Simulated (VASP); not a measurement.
# CdS (Greenockite) (P6_3mc) in VASP: notebook

The runs below take CdS (Greenockite) through single point, with PBEsol, r2SCAN.

Everything below comes from runs of VASP 6.6.1. Logs are shortened: lines on timing, memory, paths and dates and some standing lists are left out, and cuts for length are marked.

## Step 1: The cell of the first run

It takes space group P6_3mc (No. 186, hexagonal). The conventional cell has a = 4.165 Å, b = 4.165 Å, c = 6.766 Å, α = 90.00°, β = 90.00°, γ = 120.00°. Cd (site symmetry 3m) has 4 S at 2.54 to 2.55 Å within 3.4 Å. Within 3.4 Å of S (site symmetry 3m) lie 4 Cd at 2.54 to 2.55 Å.

## Step 2: Single point, PBEsol

INCAR

```
PREC = Accurate
ENCUT = 500
EDIFF = 1E-6
ISMEAR = 0
SIGMA = 0.01
LREAL = F
LASPH = T
NELM = 120
ALGO = Normal
ISIF = 2
LWAVE = F
LCHARG = T
GGA = PS
LELF = T
LVHAR = T
NBANDS = 26
GGA_COMPAT = F
```

KPOINTS

```
Automatic mesh
0
Gamma
  6 6 2
```

POSCAR

```
CdS
1.0
    4.1646212284      0.0000000000      0.0000000000
   -2.0823106142      3.6066677809      0.0000000000
    0.0000000000      0.0000000000      6.7659754677
Cd S
2 2
Direct
    0.3333333333      0.6666666667     -0.0009650866
    0.6666666667      0.3333333333      0.4990349134
    0.3333333333      0.6666666667      0.3759650866
    0.6666666667      0.3333333333      0.8759650866
```

Potentials or basis: VASP PAW PBE potentials, release 64 (Cd, S).

The run is started by

```sh
$ cat potpaw_PBE.64/Cd/POTCAR potpaw_PBE.64/S/POTCAR > POTCAR
$ mpirun -np 1 vasp_std > vasp.out
```

OUTCAR:

```text
PREC = Accurate
   ENCUT = 500
   EDIFF = 1E-6
   ISMEAR = 0
   LREAL = F
   LASPH = T
   NELM = 120
   ISIF = 2
   GGA = PS

 ion  position               nearest neighbor table
   1  0.333  0.667  0.999-   4 2.54   4 2.54   4 2.54   3 2.55
   2  0.667  0.333  0.499-   3 2.54   3 2.54   3 2.54   4 2.55
   3  0.333  0.667  0.376-   2 2.54   2 2.54   2 2.54   1 2.55
   4  0.667  0.333  0.876-   1 2.54   1 2.54   1 2.54   2 2.55

  LATTYP: Found a hexagonal cell.
 ALAT       =     4.1646212284
 C/A-ratio  =     1.6246316523

  Lattice vectors:

 A1 = (   4.1646212284,   0.0000000000,   0.0000000000)
 A2 = (  -2.0823106142,   3.6066677809,   0.0000000000)
 A3 = (   0.0000000000,   0.0000000000,   6.7659754677)

Analysis of symmetry for initial positions (statically):
=====================================================================
 Subroutine PRICEL returns:
 Original cell was already a primitive cell.

 Routine SETGRP: Setting up the symmetry group for a
 hexagonal supercell.

 Subroutine GETGRP returns: Found 12 space group operations
 (whereof  6 operations were pure point group operations)
 out of a pool of 24 trial point group operations.

The static configuration has the point symmetry C_3v.
 The point group associated with its full space group is C_6v.

Analysis of symmetry for dynamics (positions and initial velocities):
=====================================================================
 Subroutine PRICEL returns:
 Original cell was already a primitive cell.

 Routine SETGRP: Setting up the symmetry group for a
 hexagonal supercell.

 Subroutine GETGRP returns: Found 12 space group operations
 (whereof  6 operations were pure point group operations)
 out of a pool of 24 trial point group operations.

The dynamic configuration has the point symmetry C_3v.
 The point group associated with its full space group is C_6v.

 Subroutine INISYM returns: Found 12 space group operations
 (whereof  6 operations are pure point group operations),
 and found     1 'primitive' translations

----------------------------------------------------------------------------------------

                                     Primitive cell

  volume of cell :     101.6277

  direct lattice vectors                    reciprocal lattice vectors
     4.164621228  0.000000000  0.000000000     0.240117875  0.138632120  0.000000000
    -2.082310614  3.606667781  0.000000000     0.000000000  0.277264240  0.000000000
     0.000000000  0.000000000  6.765975468     0.000000000  0.000000000  0.147798348

  length of vectors
     4.164621228  4.164621228  6.765975468     0.277264240  0.277264240  0.147798348

  position of ions in fractional coordinates (direct lattice)
     0.333333333  0.666666667  0.999034913
     0.666666667  0.333333333  0.499034913
     0.333333333  0.666666667  0.375965087
     0.666666667  0.333333333  0.875965087

  ion indices of the primitive-cell ions
   primitive index   ion index
                 1           1
                 2           2
                 3           3
                 4           4

----------------------------------------------------------------------------------------

 KPOINTS: Automatic mesh

Automatic generation of k-mesh.
 Grid dimensions read from file:
 generate k-points for:    6    6    2

 Generating k-lattice:

  Cartesian coordinates                     Fractional coordinates (reciprocal lattice)
     0.040019646  0.023105353  0.000000000     0.166666667  0.000000000  0.000000000
     0.000000000  0.046210707  0.000000000     0.000000000  0.166666667  0.000000000
     0.000000000  0.000000000  0.073899174     0.000000000  0.000000000  0.500000000

  Length of vectors
     0.046210707  0.046210707  0.073899174

  Shift w.r.t. Gamma in fractional coordinates (k-lattice)
     0.000000000  0.000000000  0.000000000

 Subroutine IBZKPT returns following result:
 ===========================================

 Found     14 irreducible k-points:

 Following reciprocal coordinates:
            Coordinates               Weight
  0.000000  0.000000  0.000000      1.000000
  0.166667 -0.000000  0.000000      6.000000
  0.333333  0.000000  0.000000      6.000000
  0.500000  0.000000  0.000000      3.000000
  0.166667  0.166667  0.000000      6.000000
  0.333333  0.166667  0.000000     12.000000
  0.333333  0.333333  0.000000      2.000000
  0.000000  0.000000  0.500000      1.000000
  0.166667 -0.000000  0.500000      6.000000
  0.333333  0.000000  0.500000      6.000000
  0.500000  0.000000  0.500000      3.000000
  0.166667  0.166667  0.500000      6.000000
  0.333333  0.166667  0.500000     12.000000
  0.333333  0.333333  0.500000      2.000000
   k-points           NKPTS =     14   k-points in BZ     NKDIM =     14   number of bands    NBANDS=     26
   number of dos      NEDOS =    301   number of ions     NIONS =      4
   total plane-waves  NPLWV =  45000
   dimension x,y,z NGX =    30 NGY =   30 NGZ =   50
   dimension x,y,z NGXF=    60 NGYF=   60 NGZF=  100
   ions per type =               2   2
   NGX,Y,Z   is equivalent  to a cutoff of  11.98, 11.98, 12.29 a.u.
   NGXF,Y,Z  is equivalent  to a cutoff of  23.95, 23.95, 24.57 a.u.
 SYSTEM =  unknown system
   PREC   = accura    normal or accurate (medium, high low for compatibility)
   ISTART =      0    job   : 0-new  1-cont  2-samecut
   ICHARG =      2    charge: 1-file 2-atom 10-const
   ISPIN  =      1    spin polarized calculation?
   LNONCOLLINEAR =      F non collinear calculations
   LSORBIT =      F    spin-orbit coupling
   LASPH  =      T    aspherical Exc in radial PAW
   ENCUT  =  500.0 eV  36.75 Ry    6.06 a.u.   7.59  7.59 12.34*2*pi/ulx,y,z
   NELM   =    120;   NELMIN=  2; NELMDL= -5     # of ELM steps
   EDIFF  = 0.1E-05   stopping-criterion for ELM
   LREAL  =      F    real-space projection
   EDIFFG = 0.1E-04   stopping-criterion for IOM
   NSW    =      0    number of steps for IOM
   IBRION =     -1    ionic relax: 0-MD 1-quasi-New 2-CG
   NFREE  =      0    steps in history (QN), initial steepest desc. (CG)
   ISIF   =      2    stress and relaxation
   ISYM   =      2    0-nonsym 1-usesym 2-fastsym
   POTIM  = 0.5000    time-step for ionic-motion
   TEBEG  =    0.0;   TEEND  =   0.0 temperature during run
   PSTRESS=    0.0 pullay stress
   NELECT =      36.0000    total number of electrons
   NUPDOWN=      -1.0000    fix difference up-down
   EMIN   =  10.00;   EMAX   =-10.00  energy-range for DOS
   EFERMI =   0.00;   METHOD = LEGACY
   ISMEAR =     0;   SIGMA  =   0.01  broadening in eV -4-tet -1-fermi 0-gaus
   EFERMI_NEDOS =   21; number of points for ismear=-14 and -15
   IALGO  =     38    algorithm
   IMIX   =      4    mixing-type and parameters
     AMIX     =   0.40;   BMIX     =  1.00
     AMIX_MAG =   1.60;   BMIX_MAG =  1.00
  volume/ion in A,a.u.               =      25.41       171.45
  Fermi-wavevector in a.u.,A,eV,Ry     =   1.158346  2.188957 18.255828  1.341765
  Thomas-Fermi vector in A             =   2.294949
   LORBIT       =      0    0 simple, 1 ext, 2 COOP (PROOUT), +10 PAW based schemes
   GGA     = PS    functional components
   LHFCALC =     F    Hartree Fock is set to
   AEXX    =    0.0000 exact exchange contribution
   IVDW    =     0    specifies the selected vdW correction
   LEPSILON=     F    determine dielectric tensor
   LRPA    =     F    only Hartree local field effects (RPA)
 non-spin polarized calculation
 Gauss-broadening in eV      SIGMA  =   0.01
  energy-cutoff  :      500.00
  volume of cell :      101.63
 maximum number of plane-waves:      2610
   NGX = 15   NGY = 15   NGZ = 25

 number of electron      35.9999970 magnetization

 Free energy of the ion-electron system (eV)
  ---------------------------------------------------
  ext. energy  EPLUGINS =         0.00000000
  ---------------------------------------------------
  free energy    TOTEN  =       -13.62164570 eV

  energy without entropy =      -13.62164570  energy(sigma->0) =      -13.62164570

 E-fermi :   1.0856     XC(G=0):  -9.2580

 val. band max:        1.0071516731   @ k =   0.0000   0.0000   0.0000
 cond. band min:       2.0440043652   @ k =   0.0000   0.0000   0.0000
 fundamental gap:      1.0368526922
 Fermi energy:         1.0855825624

 k-point     1 :       0.0000    0.0000    0.0000
  band No.  band energies     occupation
      1     -11.2331      2.00000
      2     -10.8097      2.00000
      3      -6.6139      2.00000
      4      -6.6093      2.00000
      5      -6.6093      2.00000
      6      -6.5293      2.00000
[... 18 lines left out ...]
     25       8.4851      0.00000
     26       8.5196      0.00000

 k-point     2 :       0.1667   -0.0000    0.0000
  band No.  band energies     occupation
      1     -11.1403      2.00000
      2     -10.7698      2.00000
      3      -6.5847      2.00000
      4      -6.5731      2.00000
      5      -6.5389      2.00000
      6      -6.4832      2.00000
[... 18 lines left out ...]
     25       8.4005      0.00000
     26       9.0515      0.00000

 k-point     3 :       0.3333    0.0000    0.0000
  band No.  band energies     occupation
      1     -10.9396      2.00000
      2     -10.7033      2.00000
      3      -6.5331      2.00000
      4      -6.5177      2.00000
      5      -6.3985      2.00000
      6      -6.3732      2.00000
[... 18 lines left out ...]
     25       9.1979      0.00000
     26       9.6891      0.00000

 k-point     4 :       0.5000    0.0000    0.0000
  band No.  band energies     occupation
      1     -10.8207      2.00000
      2     -10.6881      2.00000
      3      -6.5183      2.00000
      4      -6.5008      2.00000
      5      -6.3240      2.00000
      6      -6.3217      2.00000
[... 18 lines left out ...]
     25       9.2686      0.00000
     26      10.9261      0.00000

 k-point     5 :       0.1667    0.1667    0.0000
  band No.  band energies     occupation
      1     -10.9928      2.00000
      2     -10.7176      2.00000
      3      -6.5403      2.00000
      4      -6.5289      2.00000
      5      -6.4234      2.00000
      6      -6.4222      2.00000
[... 18 lines left out ...]
     25       8.9821      0.00000
     26       9.5275      0.00000

 k-point     6 :       0.3333    0.1667    0.0000
  band No.  band energies     occupation
      1     -10.8223      2.00000
      2     -10.6886      2.00000
      3      -6.5313      2.00000
      4      -6.4728      2.00000
      5      -6.3455      2.00000
      6      -6.3333      2.00000
[... 18 lines left out ...]
     25       9.3811      0.00000
     26       9.9563      0.00000

 k-point     7 :       0.3333    0.3333    0.0000
  band No.  band energies     occupation
      1     -10.7232      2.00000
      2     -10.7232      2.00000
      3      -6.5474      2.00000
      4      -6.3780      2.00000
      5      -6.3780      2.00000
      6      -6.3175      2.00000
[... 18 lines left out ...]
     25       9.5061      0.00000
     26       9.5061      0.00000

 k-point     8 :       0.0000    0.0000    0.5000
  band No.  band energies     occupation
      1     -11.0178      2.00000
      2     -11.0178      2.00000
      3      -6.5759      2.00000
      4      -6.5759      2.00000
      5      -6.5759      2.00000
      6      -6.5759      2.00000
[... 18 lines left out ...]
     25       7.7339      0.00000
     26       7.7339      0.00000

 k-point     9 :       0.1667   -0.0000    0.5000
  band No.  band energies     occupation
      1     -10.9494      2.00000
      2     -10.9494      2.00000
      3      -6.5364      2.00000
      4      -6.5364      2.00000
      5      -6.5299      2.00000
      6      -6.5299      2.00000
[... 18 lines left out ...]
     25       8.2290      0.00000
     26       8.2290      0.00000

 k-point    10 :       0.3333    0.0000    0.5000
  band No.  band energies     occupation
      1     -10.8124      2.00000
      2     -10.8124      2.00000
      3      -6.4915      2.00000
      4      -6.4915      2.00000
      5      -6.4442      2.00000
      6      -6.4442      2.00000
[... 18 lines left out ...]
     25       9.0615      0.00000
     26       9.0615      0.00000

 k-point    11 :       0.5000    0.0000    0.5000
  band No.  band energies     occupation
      1     -10.7442      2.00000
      2     -10.7442      2.00000
      3      -6.4885      2.00000
      4      -6.4885      2.00000
      5      -6.4081      2.00000
      6      -6.4081      2.00000
[... 18 lines left out ...]
     25       9.3145      0.00000
     26       9.3145      0.00000

 k-point    12 :       0.1667    0.1667    0.5000
  band No.  band energies     occupation
      1     -10.8469      2.00000
      2     -10.8469      2.00000
      3      -6.4900      2.00000
      4      -6.4900      2.00000
      5      -6.4646      2.00000
      6      -6.4646      2.00000
[... 18 lines left out ...]
     25       8.8888      0.00000
     26       8.8888      0.00000

 k-point    13 :       0.3333    0.1667    0.5000
  band No.  band energies     occupation
      1     -10.7451      2.00000
      2     -10.7451      2.00000
      3      -6.4636      2.00000
      4      -6.4636      2.00000
      5      -6.4172      2.00000
      6      -6.4172      2.00000
[... 18 lines left out ...]
     25       9.3448      0.00000
     26       9.3448      0.00000

 k-point    14 :       0.3333    0.3333    0.5000
  band No.  band energies     occupation
      1     -10.7124      2.00000
      2     -10.7124      2.00000
      3      -6.4333      2.00000
      4      -6.4333      2.00000
      5      -6.4171      2.00000
      6      -6.4171      2.00000
[... 18 lines left out ...]
     25      10.2145      0.00000
     26      10.2145      0.00000

------------------------ aborting loop because EDIFF is reached ----------------------------------------

  FORCE on cell =-STRESS in cart. coord.  units (eV):
  Direction    XX          YY          ZZ          XY          YZ          ZX
  --------------------------------------------------------------------------------------
  -------------------------------------------------------------------------------------
  Total       -0.8179345     -0.8179345     -0.8024912      0.0000000     -0.0000000      0.0000000
  in kB      -12.8948714    -12.8948714    -12.6514066      0.0000000     -0.0000000      0.0000000
  external PRESSURE =     -12.8137165 kB  Pullay stress =       0.0000000 kB

 VOLUME and BASIS-vectors are now :
 -----------------------------------------------------------------------------
  energy-cutoff  :      500.00
  volume of cell :      101.63
      direct lattice vectors                 reciprocal lattice vectors
     4.164621228  0.000000000  0.000000000     0.240117875  0.138632120  0.000000000
    -2.082310614  3.606667781  0.000000000     0.000000000  0.277264240  0.000000000
     0.000000000  0.000000000  6.765975468     0.000000000  0.000000000  0.147798348

 POSITION                                       TOTAL-FORCE (eV/Angst)
 -----------------------------------------------------------------------------------
     -0.00000      2.40445      6.75945         0.000000     -0.000000      0.002614
      2.08231      1.20222      3.37646        -0.000000      0.000000      0.002614
     -0.00000      2.40445      2.54377        -0.000000     -0.000000     -0.002614
      2.08231      1.20222      5.92676        -0.000000      0.000000     -0.002614
 -----------------------------------------------------------------------------------
    total drift:                               -0.000000     -0.000000     -0.001919

  FREE ENERGIE OF THE ION-ELECTRON SYSTEM (eV)
  ---------------------------------------------------
  free  energy   TOTEN  =       -13.6216456976 eV

  energy  without entropy=      -13.6216456976  energy(sigma->0) =      -13.62164570
```

It took 30 s on 1 thread of Intel Xeon Platinum 8375C at 2.90GHz (Ice Lake), shared host; peak memory 0.2 GiB.

What came out:

| Property | Result |
| --- | --- |
| Free energy | -13.6216 eV |
| Pressure | -1.3 GPa |
| Band gap on the k mesh | 1.04 eV, direct |

Forces on the atoms (eV/Å):
```
Cd   0.000  0.000  0.003
Cd   0.000  0.000  0.003
S    0.000  0.000 -0.003
S    0.000  0.000 -0.003
```

Caveat: the k points lie up to 0.46 Å⁻¹ apart; the PAW data sets were made with another functional, which shifts forces and pressure a little.

(Part 1 of 2 ends here.)
